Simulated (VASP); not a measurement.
A run of VASP 6.6.1 is set up as follows.

INCAR

```
SYSTEM = CuHg7Te8
PREC     = Accurate       ! precision mode
ENCUT    = 520            ! plane-wave cutoff, eV
EDIFF    = 1E-7           ! SCF threshold, eV
ISMEAR   = 0              ! smearing method
SIGMA    = 0.05           ! smearing width, eV
LREAL    = Auto         
LASPH    = .TRUE.         ! aspherical terms in the spheres
NELM     = 150            ! most SCF steps
ALGO     = Normal         ! electronic algorithm
ISIF     = 2              ! what is computed and relaxed
LWAVE    = .FALSE.        ! write WAVECAR
LCHARG   = .FALSE.        ! write CHGCAR
ISPIN    = 2              ! spin polarisation
MAGMOM   = 1 0 0 0 0 0 0 0 0 0 0 0 0 0 0 0 ! initial moments
LORBIT   = 11             ! projections on sites
LMAXMIX  = 4              ! l up to which the mixer works
LDAU     = .TRUE.         ! DFT+U
LDAUTYPE = 2            
LDAUL    = 2 -1 -1        ! shell
LDAUU    = 5 0 0          ! U, eV
LDAUJ    = 0 0 0        
LDAUPRINT= 1            
GGA      = PS             ! functional
NBANDS   = 90             ! bands
LUSENCCL = .FALSE.
```

The input KPOINTS:

```
Automatic mesh
0
G
  3 3 3
  0 0 0
```

The input POSCAR:

```
CuHg7Te8
1.0
    0.0000000000      6.4530000000      6.4530000000
    6.4530000000      0.0000000000      6.4530000000
    6.4530000000      6.4530000000      0.0000000000
Cu Hg Te
1 7 8
Direct
    0.0000000000      0.0000000000      0.0000000000
    0.0071346836      0.0071346836      0.4928653164
    0.0071346836      0.4928653164      0.0071346836
    0.0071346836      0.4928653164      0.4928653164
    0.4928653164      0.0071346836      0.0071346836
    0.4928653164      0.0071346836      0.4928653164
    0.4928653164      0.4928653164      0.0071346836
    0.5000000000      0.5000000000      0.5000000000
    0.1166602840      0.1166602840      0.1166602840
    0.1166602840      0.1166602840      0.6500191480
    0.1166602840      0.6500191480      0.1166602840
    0.1225438790      0.6258187070      0.6258187070
    0.6500191480      0.1166602840      0.1166602840
    0.6258187070      0.1225438790      0.6258187070
    0.6258187070      0.6258187070      0.1225438790
    0.6258187070      0.6258187070      0.6258187070
```

Potentials or basis: VASP PAW PBE potentials, release 64 (Cu, Hg, Te).

Command:

```bash
$ cat potpaw_PBE.64/Cu/POTCAR potpaw_PBE.64/Hg/POTCAR potpaw_PBE.64/Te/POTCAR > POTCAR
$ mpirun -np 1 vasp_std > vasp.out
```

(1) Predict the pressure.

(2) What does it give for the largest force?

(3) Estimate the net moment.

## Answers

(1) -0.8 GPa.

(2) 0.069 eV/Å.

(3) 0.00 μB per cell.

Caveat: the PAW data sets were made with another functional, which shifts forces and pressure a little; the U is typed as a test and isn't derived for this compound.

The PBEsol+U single point behind this (16 atoms in its input) took 73 s of wall time on one NVIDIA H100 GPU, with one MPI rank of Intel Xeon 8481C. The host was shared with other jobs, which can slow a run.
